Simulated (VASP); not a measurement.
# HfMg3 (Pm-3m) in VASP: further runs

HfMg3 is run at these levels: LDA; tasks: single point, relaxation of cell and atoms.

All numbers are computed with VASP 6.6.1; they aren't measurements. Logs are shortened: lines on timing, memory, paths and dates and some standing lists are left out, and cuts for length are marked.

## Step 1: The cell of the first run

It takes space group Pm-3m (No. 221, cubic). Conventional cell: a = 4.403 Å, b = 4.403 Å, c = 4.403 Å, α = 90.00°, β = 90.00°, γ = 90.00°. Within 2.9 Å of Hf (site symmetry m-3m) lie 6 Mg at 2.20 Å. Mg (site symmetry 4/mmm) has 2 Hf at 2.20 Å within 2.9 Å.

## Step 2: Single point, LDA

Input file INCAR:

```
PREC = Accurate ; ENCUT = 600
EDIFF = 1E-6 ; ISMEAR = 1
SIGMA = 0.05 ; LREAL = False
LASPH = True ; NELM = 120
ALGO = Normal ; ISIF = 2
LWAVE = False ; LCHARG = False
GGA = CA ; NBANDS = 16
GGA_COMPAT = False
```

Input file KPOINTS:

```
Automatic mesh
0
Gamma
  4 4 4
```

Input file POSCAR:

```
HfMg3
1.0
    4.4030627231      0.0000000000      0.0000000000
    0.0000000000      4.4030627231      0.0000000000
    0.0000000000      0.0000000000      4.4030627231
Hf Mg
1 3
Direct
    0.0000000000      0.0000000000      0.0000000000
    0.5000000000      0.0000000000      0.0000000000
    0.0000000000      0.0000000000      0.5000000000
    0.0000000000      0.5000000000      0.0000000000
```

Potentials or basis: VASP PAW LDA potentials, release 64 (Hf_pv, Mg).

Command:

```
> cat potpaw_LDA.64/Hf_pv/POTCAR potpaw_LDA.64/Mg/POTCAR > POTCAR
> mpirun -np 1 vasp_std > vasp.out
```

OUTCAR:

```text
PREC = Accurate
   ENCUT = 600
   EDIFF = 1E-6
   ISMEAR = 1
   LREAL = False
   LASPH = True
   NELM = 120
   ISIF = 2
   GGA = CA

 ion  position               nearest neighbor table
   1  0.000  0.000  0.000-   2 2.20   3 2.20   4 2.20   3 2.20   4 2.20   2 2.20
   2  0.500  0.000  0.000-   1 2.20   1 2.20   4 3.11   3 3.11   4 3.11   3 3.11   3 3.11   4 3.11
                             3 3.11   4 3.11
   3  0.000  0.000  0.500-   1 2.20   1 2.20   4 3.11   2 3.11   2 3.11   4 3.11   4 3.11   4 3.11
                             2 3.11   2 3.11
   4  0.000  0.500  0.000-   1 2.20   1 2.20   3 3.11   3 3.11   2 3.11   2 3.11   3 3.11   3 3.11
                             2 3.11   2 3.11

  LATTYP: Found a simple cubic cell.
 ALAT       =     4.4030627231

  Lattice vectors:

 A1 = (   4.4030627231,   0.0000000000,   0.0000000000)
 A2 = (   0.0000000000,   4.4030627231,   0.0000000000)
 A3 = (   0.0000000000,   0.0000000000,   4.4030627231)

Analysis of symmetry for initial positions (statically):
=====================================================================
 Subroutine PRICEL returns:
 Original cell was already a primitive cell.

 Routine SETGRP: Setting up the symmetry group for a
 simple cubic supercell.

 Subroutine GETGRP returns: Found 48 space group operations
 (whereof 48 operations were pure point group operations)
 out of a pool of 48 trial point group operations.

The static configuration has the point symmetry O_h .

Analysis of symmetry for dynamics (positions and initial velocities):
=====================================================================
 Subroutine PRICEL returns:
 Original cell was already a primitive cell.

 Routine SETGRP: Setting up the symmetry group for a
 simple cubic supercell.

 Subroutine GETGRP returns: Found 48 space group operations
 (whereof 48 operations were pure point group operations)
 out of a pool of 48 trial point group operations.

The dynamic configuration has the point symmetry O_h .

 Subroutine INISYM returns: Found 48 space group operations
 (whereof 48 operations are pure point group operations),
 and found     1 'primitive' translations

----------------------------------------------------------------------------------------

                                     Primitive cell

  volume of cell :      85.3620

  direct lattice vectors                    reciprocal lattice vectors
     4.403062723  0.000000000  0.000000000     0.227114639  0.000000000  0.000000000
     0.000000000  4.403062723  0.000000000     0.000000000  0.227114639  0.000000000
     0.000000000  0.000000000  4.403062723     0.000000000  0.000000000  0.227114639

  length of vectors
     4.403062723  4.403062723  4.403062723     0.227114639  0.227114639  0.227114639

  position of ions in fractional coordinates (direct lattice)
     0.000000000  0.000000000  0.000000000
     0.500000000  0.000000000  0.000000000
     0.000000000  0.000000000  0.500000000
     0.000000000  0.500000000  0.000000000

  ion indices of the primitive-cell ions
   primitive index   ion index
                 1           1
                 2           2
                 3           3
                 4           4

----------------------------------------------------------------------------------------

 KPOINTS: Automatic mesh

Automatic generation of k-mesh.
 Grid dimensions read from file:
 generate k-points for:    4    4    4

 Generating k-lattice:

  Cartesian coordinates                     Fractional coordinates (reciprocal lattice)
     0.056778660  0.000000000  0.000000000     0.250000000  0.000000000  0.000000000
     0.000000000  0.056778660  0.000000000     0.000000000  0.250000000  0.000000000
     0.000000000  0.000000000  0.056778660     0.000000000  0.000000000  0.250000000

  Length of vectors
     0.056778660  0.056778660  0.056778660

  Shift w.r.t. Gamma in fractional coordinates (k-lattice)
     0.000000000  0.000000000  0.000000000

 Subroutine IBZKPT returns following result:
 ===========================================

 Found     10 irreducible k-points:

 Following reciprocal coordinates:
            Coordinates               Weight
  0.000000  0.000000  0.000000      1.000000
  0.250000  0.000000  0.000000      6.000000
  0.500000  0.000000  0.000000      3.000000
  0.250000  0.250000  0.000000     12.000000
  0.500000  0.250000  0.000000     12.000000
  0.500000  0.500000  0.000000      3.000000
  0.250000  0.250000  0.250000      8.000000
  0.500000  0.250000  0.250000     12.000000
  0.500000  0.500000  0.250000      6.000000
  0.500000  0.500000  0.500000      1.000000
   k-points           NKPTS =     10   k-points in BZ     NKDIM =     10   number of bands    NBANDS=     16
   number of dos      NEDOS =    301   number of ions     NIONS =      4
   total plane-waves  NPLWV =  46656
   dimension x,y,z NGX =    36 NGY =   36 NGZ =   36
   dimension x,y,z NGXF=    72 NGYF=   72 NGZF=   72
   ions per type =               1   3
   NGX,Y,Z   is equivalent  to a cutoff of  13.59, 13.59, 13.59 a.u.
   NGXF,Y,Z  is equivalent  to a cutoff of  27.18, 27.18, 27.18 a.u.
 SYSTEM =  unknown system
   PREC   = accura    normal or accurate (medium, high low for compatibility)
   ISTART =      0    job   : 0-new  1-cont  2-samecut
   ICHARG =      2    charge: 1-file 2-atom 10-const
   ISPIN  =      1    spin polarized calculation?
   LNONCOLLINEAR =      F non collinear calculations
   LSORBIT =      F    spin-orbit coupling
   LASPH  =      T    aspherical Exc in radial PAW
   ENCUT  =  600.0 eV  44.10 Ry    6.64 a.u.   8.79  8.79  8.79*2*pi/ulx,y,z
   NELM   =    120;   NELMIN=  2; NELMDL= -5     # of ELM steps
   EDIFF  = 0.1E-05   stopping-criterion for ELM
   LREAL  =      F    real-space projection
   EDIFFG = 0.1E-04   stopping-criterion for IOM
   NSW    =      0    number of steps for IOM
   IBRION =     -1    ionic relax: 0-MD 1-quasi-New 2-CG
   NFREE  =      0    steps in history (QN), initial steepest desc. (CG)
   ISIF   =      2    stress and relaxation
   ISYM   =      2    0-nonsym 1-usesym 2-fastsym
   POTIM  = 0.5000    time-step for ionic-motion
   TEBEG  =    0.0;   TEEND  =   0.0 temperature during run
   PSTRESS=    0.0 pullay stress
   NELECT =      16.0000    total number of electrons
   NUPDOWN=      -1.0000    fix difference up-down
   EMIN   =  10.00;   EMAX   =-10.00  energy-range for DOS
   EFERMI =   0.00;   METHOD = LEGACY
   ISMEAR =     1;   SIGMA  =   0.05  broadening in eV -4-tet -1-fermi 0-gaus
   EFERMI_NEDOS =   21; number of points for ismear=-14 and -15
   IALGO  =     38    algorithm
   IMIX   =      4    mixing-type and parameters
     AMIX     =   0.40;   BMIX     =  1.00
     AMIX_MAG =   1.60;   BMIX_MAG =  1.00
  volume/ion in A,a.u.               =      21.34       144.01
  Fermi-wavevector in a.u.,A,eV,Ry     =   0.936900  1.770484 11.942946  0.877782
  Thomas-Fermi vector in A             =   2.063956
   LORBIT       =      0    0 simple, 1 ext, 2 COOP (PROOUT), +10 PAW based schemes
   GGA     = CA    functional components
   LHFCALC =     F    Hartree Fock is set to
   AEXX    =    0.0000 exact exchange contribution
   IVDW    =     0    specifies the selected vdW correction
   LEPSILON=     F    determine dielectric tensor
   LRPA    =     F    only Hartree local field effects (RPA)
 non-spin polarized calculation
 Methfessel and Paxton  Order N= 1 SIGMA  =   0.05
  energy-cutoff  :      600.00
  volume of cell :       85.36
 maximum number of plane-waves:      2897
 NGX is ok and might be reduce to    36

 number of electron      16.0000003 magnetization

 Free energy of the ion-electron system (eV)
  ---------------------------------------------------
  ext. energy  EPLUGINS =         0.00000000
  ---------------------------------------------------
  free energy    TOTEN  =        -2.30737026 eV

  energy without entropy =       -2.30122106  energy(sigma->0) =       -2.30532053

 E-fermi :   2.0167     XC(G=0):  -9.1559

 val. band max:        2.0132607054   @ k =   0.2500   0.2500   0.0000
 cond. band min:       2.0224535600   @ k =   0.5000   0.2500   0.2500
 fundamental gap:      0.0091928546
 Fermi energy:         2.0167403258

 k-point     1 :       0.0000    0.0000    0.0000
  band No.  band energies     occupation
      1     -27.6324      2.00000
      2     -27.6324      2.00000
      3     -27.6324      2.00000
      4      -3.8692      2.00000
      5       0.8754      2.00000
      6       0.8754      2.00000
[... 8 lines left out ...]
     15       7.9704      0.00000
     16       9.8690      0.00000

 k-point     2 :       0.2500    0.0000    0.0000
  band No.  band energies     occupation
      1     -27.6737      2.00000
      2     -27.6332      2.00000
      3     -27.6332      2.00000
      4      -3.3663      2.00000
      5       0.5029      2.00000
      6       1.0582      2.00000
[... 8 lines left out ...]
     15      10.0678      0.00000
     16      10.3246      0.00000

 k-point     3 :       0.5000    0.0000    0.0000
  band No.  band energies     occupation
      1     -27.7147      2.00000
      2     -27.6340      2.00000
      3     -27.6340      2.00000
      4      -2.5337      2.00000
      5      -0.6121      2.00000
      6       1.2719      2.00000
[... 8 lines left out ...]
     15       9.2053      0.00000
     16      10.4968      0.00000

 k-point     4 :       0.2500    0.2500    0.0000
  band No.  band energies     occupation
      1     -27.6745      2.00000
      2     -27.6744      2.00000
      3     -27.6340      2.00000
      4      -2.8520      2.00000
      5       0.6092      2.00000
      6       0.8244      2.00000
[... 8 lines left out ...]
     15       8.8512      0.00000
     16      10.4567      0.00000

 k-point     5 :       0.5000    0.2500    0.0000
  band No.  band energies     occupation
      1     -27.7154      2.00000
      2     -27.6752      2.00000
      3     -27.6348      2.00000
      4      -1.9716      2.00000
      5      -0.4201      2.00000
      6       1.2368      2.00000
[... 8 lines left out ...]
     15       9.0847      0.00000
     16       9.6490      0.00000

 k-point     6 :       0.5000    0.5000    0.0000
  band No.  band energies     occupation
      1     -27.7161      2.00000
      2     -27.7161      2.00000
      3     -27.6356      2.00000
      4      -1.0358      2.00000
      5      -0.1066      2.00000
      6       0.7274      2.00000
[... 8 lines left out ...]
     15       8.4875      0.00000
     16       8.9467      0.00000

 k-point     7 :       0.2500    0.2500    0.2500
  band No.  band energies     occupation
      1     -27.6753      2.00000
      2     -27.6751      2.00000
      3     -27.6751      2.00000
      4      -2.3276      2.00000
      5       0.8700      2.00000
      6       0.8700      2.00000
[... 8 lines left out ...]
     15       7.9184      0.00000
     16      10.9635      0.00000

 k-point     8 :       0.5000    0.2500    0.2500
  band No.  band energies     occupation
      1     -27.7161      2.00000
      2     -27.6760      2.00000
      3     -27.6759      2.00000
      4      -1.3865      2.00000
      5      -0.2296      2.00000
      6       0.8842      2.00000
[... 8 lines left out ...]
     15       9.2281      0.00000
     16       9.5793      0.00000

 k-point     9 :       0.5000    0.5000    0.2500
  band No.  band energies     occupation
      1     -27.7168      2.00000
      2     -27.7168      2.00000
      3     -27.6767      2.00000
      4      -0.3233      2.00000
      5       0.0924      2.00000
      6       0.4973      2.00000
[... 8 lines left out ...]
     15       8.3406      0.00000
     16       8.3406      0.00000

 k-point    10 :       0.5000    0.5000    0.5000
  band No.  band energies     occupation
      1     -27.7175      2.00000
      2     -27.7175      2.00000
      3     -27.7175      2.00000
      4       0.3309      2.00000
      5       0.3309      2.00000
      6       0.3309      2.00000
[... 8 lines left out ...]
     15       8.1475      0.00000
     16       8.1475      0.00000

------------------------ aborting loop because EDIFF is reached ----------------------------------------

  FORCE on cell =-STRESS in cart. coord.  units (eV):
  Direction    XX          YY          ZZ          XY          YZ          ZX
  --------------------------------------------------------------------------------------
  -------------------------------------------------------------------------------------
  Total       21.2173780     21.2173780     21.2173780     -0.0000000      0.0000000     -0.0000000
  in kB      398.2333973    398.2333973    398.2333973     -0.0000000      0.0000000     -0.0000000
  external PRESSURE =     398.2333973 kB  Pullay stress =       0.0000000 kB

 VOLUME and BASIS-vectors are now :
 -----------------------------------------------------------------------------
  energy-cutoff  :      600.00
  volume of cell :       85.36
      direct lattice vectors                 reciprocal lattice vectors
     4.403062723  0.000000000  0.000000000     0.227114639  0.000000000  0.000000000
     0.000000000  4.403062723  0.000000000     0.000000000  0.227114639  0.000000000
     0.000000000  0.000000000  4.403062723     0.000000000  0.000000000  0.227114639

 POSITION                                       TOTAL-FORCE (eV/Angst)
 -----------------------------------------------------------------------------------
      0.00000      0.00000      0.00000         0.000000      0.000000      0.000000
      2.20153      0.00000      0.00000         0.000000      0.000000      0.000000
      0.00000      0.00000      2.20153         0.000000      0.000000      0.000000
      0.00000      2.20153      0.00000         0.000000      0.000000      0.000000
 -----------------------------------------------------------------------------------
    total drift:                                0.000000     -0.000000     -0.000000

  FREE ENERGIE OF THE ION-ELECTRON SYSTEM (eV)
  ---------------------------------------------------
  free  energy   TOTEN  =        -2.3073702629 eV

  energy  without entropy=       -2.3012210579  energy(sigma->0) =       -2.30532053
```

Run time: 26 s. Hardware: 1 thread of Intel Xeon 8481C, shared host; peak memory 0.17 GiB.

Results:

| Item | Value |
| --- | --- |
| Free energy | -2.3074 eV |
| Pressure | 39.8 GPa |
| Band gap on the k mesh | zero (bands 8 and 9 overlap by 0.67 eV) |

Caveat: the cell stands under pressure; spin-orbit coupling is left out, which moves the levels of the heavy elements.

## Step 3: Relaxation of cell and atoms, LDA

This run uses another cell than the first one, of 21.88 Å³/atom.

Input file INCAR:

```
  PREC = Accurate
  ENCUT = 600
  EDIFF = 1E-7
  ISMEAR = 1
  SIGMA = 0.05
  LREAL = False
  LASPH = True
  NELM = 120
  ALGO = Normal
  ISIF = 3
  LWAVE = False
  LCHARG = False
  GGA = CA
  IBRION = 2
  NSW = 80
  EDIFFG = -0.03
  GGA_COMPAT = False
  NELMIN = 4
```

Input file KPOINTS:

```
regular mesh
0
Gamma
  4 4 4
```

Input file POSCAR:

```
HfMg3
1.0
    4.4400000000      0.0000000000      0.0000000000
    0.0000000000      4.4400000000      0.0000000000
    0.0000000000      0.0000000000      4.4400000000
Hf Mg
1 3
Direct
    0.0000000000      0.0000000000      0.0000000000
    0.0000000000      0.5000000000      0.5000000000
    0.5000000000      0.0000000000      0.5000000000
    0.5000000000      0.5000000000      0.0000000000
```

Potentials or basis: VASP PAW LDA potentials, release 64 (Hf_pv, Mg).

Command:

```
> cat potpaw_LDA.64/Hf_pv/POTCAR potpaw_LDA.64/Mg/POTCAR > POTCAR
> mpirun -np 1 vasp_std > vasp.out
```

It took 27 s on 1 thread of Intel Xeon 8481C, shared host; peak memory 0.18 GiB.

It converged, with:

* Free energy: -15.5930 eV
* Relaxed volume: 20.36 Å³/atom
* Relaxed cell: a = 4.335 Å, b = 4.335 Å, c = 4.335 Å, α = 90.00°, β = 90.00°, γ = 90.00°
* Space group after relaxing (to 0.1 Å): Pm-3m (No. 221)
* Energy gained by relaxing: 20.0 meV/atom
* Ionic steps: 3
* Pressure after relaxing: 0.0 GPa
* Band gap on the k mesh: zero (bands 8 and 9 overlap by 1.40 eV)

Step by step:
| step | energy change (eV) | largest force (eV/Å) | pressure (GPa) | volume (Å³) |
| --- | --- | --- | --- | --- |
| 1 | 0.0000 | 0.0000 | -4.00 | 87.53 |
| 2 | -0.0788 | 0.0000 | 0.52 | 80.78 |
| 3 | -0.0798 | 0.0000 | 0.01 | 81.44 |

Final structure:
```
Hf Mg
1.0
     4.33452    0.00000    0.00000
     0.00000    4.33452    0.00000
     0.00000    0.00000    4.33452
Hf Mg
1 3
Direct
  0.00000 0.00000 0.00000
  0.00000 0.50000 0.50000
  0.50000 0.00000 0.50000
  0.50000 0.50000 0.00000
```

Levels at points of the mesh, in eV from the Fermi level:
| k point | band 4 | band 5 | band 6 | band 7 | band 8 | band 9 | band 10 | band 11 | band 12 |
| --- | --- | --- | --- | --- | --- | --- | --- | --- | --- |
| (0.00, 0.00, 0.00) | -7.07 | -1.23 | -1.23 | 0.73 | 0.73 | 0.73 | 1.36 | 1.36 | 1.36 |
| (0.50, 0.00, 0.00) | -5.09 | -4.75 | -0.73 | -0.30 | -0.30 | 1.60 | 2.15 | 2.95 | 2.95 |
| (0.50, 0.50, 0.00) | -3.75 | -3.13 | -2.58 | -2.58 | 0.28 | 0.28 | 1.71 | 2.42 | 2.57 |
| (0.50, 0.50, 0.50) | -2.27 | -2.27 | -2.27 | -1.54 | -0.66 | -0.66 | -0.66 | -0.02 | 2.62 |

Caveat: spin-orbit coupling is left out, which moves the levels of the heavy elements.

## Step 4: Single point, LDA

This run uses another cell than the first one, of 14.62 Å³/atom.

Input file INCAR:

```
ALGO = Normal ; EDIFF = 1E-6
ENCUT = 600 ; GGA = CA
GGA_COMPAT = F ; ISIF = 2
ISMEAR = 1 ; LASPH = T
LCHARG = F ; LREAL = F
LWAVE = F ; NBANDS = 16
NELM = 120 ; PREC = Accurate
SIGMA = 0.05
```

Input file KPOINTS:

```
k-points
0
Gamma
  4 4 4
```

Input file POSCAR:

```
HfMg3
1.0
    3.8815441984      0.0000000000      0.0000000000
    0.0000000000      3.8815441984      0.0000000000
    0.0000000000      0.0000000000      3.8815441984
Hf Mg
1 3
Direct
    0.0000000000      0.0000000000      0.0000000000
    0.0000000000      0.5000000000      0.5000000000
    0.5000000000      0.0000000000      0.5000000000
    0.5000000000      0.5000000000      0.0000000000
```

Command:

```
> cat potpaw_LDA.64/Hf_pv/POTCAR potpaw_LDA.64/Mg/POTCAR > POTCAR
> mpirun -np 1 vasp_std > vasp.out
```

Run time: 5.2 s. Hardware: 1 thread of Intel Xeon 8481C, shared host; peak memory 0.15 GiB.

The run converged. Its results:

```
Free energy            : -13.3932 eV
Pressure               : 40.4 GPa
Band gap on the k mesh : zero (bands 8 and 9 overlap by 1.89 eV)
```

Levels at points of the mesh, in eV from the Fermi level:
| k point | band 5 | band 6 | band 7 | band 8 | band 9 | band 10 | band 11 | band 12 |
| --- | --- | --- | --- | --- | --- | --- | --- | --- |
| (0.00, 0.00, 0.00) | -1.87 | -1.87 | 1.34 | 1.34 | 1.34 | 1.56 | 1.56 | 1.56 |
| (0.50, 0.00, 0.00) | -5.40 | -1.34 | -0.51 | -0.51 | 1.98 | 3.10 | 3.36 | 4.07 |
| (0.50, 0.50, 0.00) | -3.52 | -2.52 | -2.52 | 0.23 | 0.23 | 2.53 | 2.97 | 3.60 |
| (0.50, 0.50, 0.50) | -2.79 | -2.79 | -2.06 | -0.26 | -0.26 | -0.26 | 1.09 | 3.61 |

Caveat: the k points lie up to 0.40 Å⁻¹ apart, too coarse for converged energies and pressures of a metal; spin-orbit coupling is left out, which moves the levels of the heavy elements.

## Step 5: The runs side by side

```tsv
task	cell	gap on the mesh (eV)	pressure (GPa)
single point	a = 4.403 Å, 4 atoms, atomic positions A	none	39.8
relaxation of cell and atoms	relaxed from a = 4.440 Å, 4 atoms, atomic positions B	none	0.0
single point	a = 3.882 Å, 4 atoms, atomic positions B	none	40.4
```

Alike in all rows: level LDA; potentials or basis VASP PAW LDA potentials, release 64 (Hf_pv, Mg); no spin polarisation; k mesh 4 × 4 × 4; cutoff (eV) 600; smearing methfessel-paxton 0.05 eV.

Caveats: some runs use coarse meshes; spin-orbit coupling is left out, which moves the levels of the heavy elements; the cell stands under pressure (at least some runs).

Total energies depend on the potentials used, so only differences within one code and one set of settings carry meaning.

The gap in the log of VASP goes by the Fermi energy; the results here count the filled bands.